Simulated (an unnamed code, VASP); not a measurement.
# One calculation of MoS2, two programs

The input INCAR:

```
ALGO = Normal
EDIFF = 1E-6
EDIFFG = -0.01
ENCUT = 600
GGA = RE
IBRION = 2
ISIF = 3
ISMEAR = -1
LASPH = True
LCHARG = False
LREAL = False
LWAVE = False
NELM = 80
NSW = 60
PREC = Accurate
SIGMA = 0.05
```

KPOINTS

```
k-points
0
Gamma
  9 9 4
```

The input POSCAR:

```
MoS2
1.0
    3.2274645616      0.0000000000      0.0000000000
   -1.6137322808      2.7950663001      0.0000000000
    0.0000000000      0.0000000000      6.3124734200
Mo S
1 2
Direct
    0.0000000000      0.0000000000      0.5000000000
    0.6666666667      0.3333333333      0.7446806800
    0.3333333333      0.6666666667      0.2553193200
```

File input.yaml:

```yaml
crystal:
  lattice:
    - [3.2274645616, 0.0, 0.0]
    - [-1.6137322808, 2.7950663001, 0.0]
    - [0.0, 0.0, 6.31247342]
  atoms:
    - { symbol: Mo, position: [0.0, 0.0, 0.5] }
    - { symbol: S, position: [0.6666666667, 0.3333333333, 0.74468068] }
    - { symbol: S, position: [0.3333333333, 0.6666666667, 0.25531932] }
hamiltonian:
  xc: revpbe
  pseudopotentials: { kind: paw }
kpoints:
  mp_grid: { grid: [9, 9, 4] }
scf:
  occupations: { method: fermi_dirac, width: 0.05 }
output:
  forces: true
  stress: true
relax:
  f_tol: 0.01
  max_steps: 40
  cell: { stress_tol: 0.05 }
```

Alike in both runs: task relaxation of cell and atoms; functional revPBE; k mesh 9 × 9 × 4; occupations fermi-dirac, width 0.05 eV; no spin polarisation.

|  | VASP | unnamed code |
| --- | --- | --- |
| version | VASP 6.6.1 | unnamed code |
| potentials or method | VASP PAW PBE potentials, release 64 (Mo_sv, S) | unnamed-code PAW |
| plane-wave cutoff (eV) | 600 | 420 |
| valence electrons in the cell | 26 | 26 |

```tsv
	VASP	unnamed code	unnamed code less VASP
relaxed volume (Å³/atom)	23.42	26.15	+2.729
relaxed cell length with the largest relative difference (Å)	7.842	8.755	+0.9137
```

VASP's potentials were made for PBE, not for revPBE. One of these differences is far larger than is usual between the two programs; its cause wasn't traced.

Noted on VASP's run: the volume moved by over 15 %. Noted on the unnamed code's run: the volume moved by over 15 %; the plane-wave basis is chosen anew once the cell has moved, so the energies of steps on either side of that aren't comparable.

Time and hardware:

|  | VASP | unnamed code |
| --- | --- | --- |
| wall time | not given | 58 s |
| run on | 1 core | 2 threads |
| processor | Intel Xeon 6975P-C (Granite Rapids) | Intel Xeon at 2.5 GHz (Skylake/Cascade Lake) |
| launch command | `mpirun -np 1 vasp_std > vasp.out` | `dft run input.yaml --threads 2 --pin off --max-ram 5632MiB --backend cpu --events-out ev --progress --plain --runs-dir out` |

Each run was timed once on a shared host, so it is rough. The unnamed code's time covers its whole relaxation, of 20 steps. The unnamed code was a development build. These times show the scale of the cost.
